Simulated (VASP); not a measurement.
Write the native input for VASP 6.6.1 that does the following.

```
Task                   : relaxation of cell and atoms
Functional             : PBE
Potentials or basis    : VASP PAW PBE potentials, release 64 (Pr_3, Cu, As), 4f in core
Cutoff                 : 600 eV
k mesh                 : 16 × 16 × 16
Occupations            : gaussian, width 0.1 eV
Spin                   : no spin polarisation
Dipole correction      : no
Further INCAR settings : ALGO = Normal; EDIFF = 1e-07; IBRION = 2; EDIFFG = -0.01; NSW = 100; ISIF = 3
```

The structure of PrCuAs2 lies in POSCAR:

```
PrCuAs2
1.0
   -2.1425724999      2.1425724999      4.6956208740
    2.1425724999     -2.1425724999      4.6956208740
    2.1425724999      2.1425724999     -4.6956208740
Pr Cu As
1 1 2
Direct
    0.3137568961      0.3137568961      0.0000000000
    0.9331443013      0.9331443013      0.0000000000
    0.0659979414      0.5659979414      0.5000000000
    0.5659979414      0.0659979414      0.5000000000
```

The cell was generated, and may not be a known phase.

The input as run:

INCAR

```
ALGO = Normal
EDIFF = 1E-7
EDIFFG = -0.01
ENCUT = 600
GGA = PE
GGA_COMPAT = F
IBRION = 2
ISIF = 3
ISMEAR = 0
LASPH = T
LCHARG = F
LMAXMIX = 6
LREAL = F
LWAVE = F
NELM = 200
NELMIN = 4
NSW = 100
PREC = Accurate
SIGMA = 0.1
```

KPOINTS

```
k-points
0
Gamma
  16 16 16
```

Potentials or basis: VASP PAW PBE potentials, release 64 (Pr_3, Cu, As), 4f in core.

Run with:

```bash
$ cat potpaw_PBE.64/Pr_3/POTCAR potpaw_PBE.64/Cu/POTCAR potpaw_PBE.64/As/POTCAR > POTCAR
$ mpirun -np 1 vasp_std > vasp.out
```

It gave:

```
Relaxed volume                        : 21.75 Å³/atom
Relaxed cell                          : a = 5.599 Å, b = 5.599 Å, c = 5.599 Å, α = 134.81°, β = 134.81°, γ = 65.83°
Space group after relaxing (to 0.1 Å) : I4mm (No. 107)
Energy gained by relaxing             : 0.4 meV/atom
Ionic steps                           : 9
Pressure after relaxing               : 0.0 GPa
Largest force after relaxing          : 0.004 eV/Å
Band gap on the k mesh                : zero (bands 16 and 17 overlap by 1.58 eV)
```

Caveat: spin-orbit coupling is left out, which moves the levels of the heavy elements; the 4f electrons are frozen in the core, so they carry no moment and show no levels.

Run time: 77 min on 1 thread of Intel(R) Xeon(R) Platinum 8559C (Emerald Rapids), with other jobs on the host, peak memory 1 GiB.
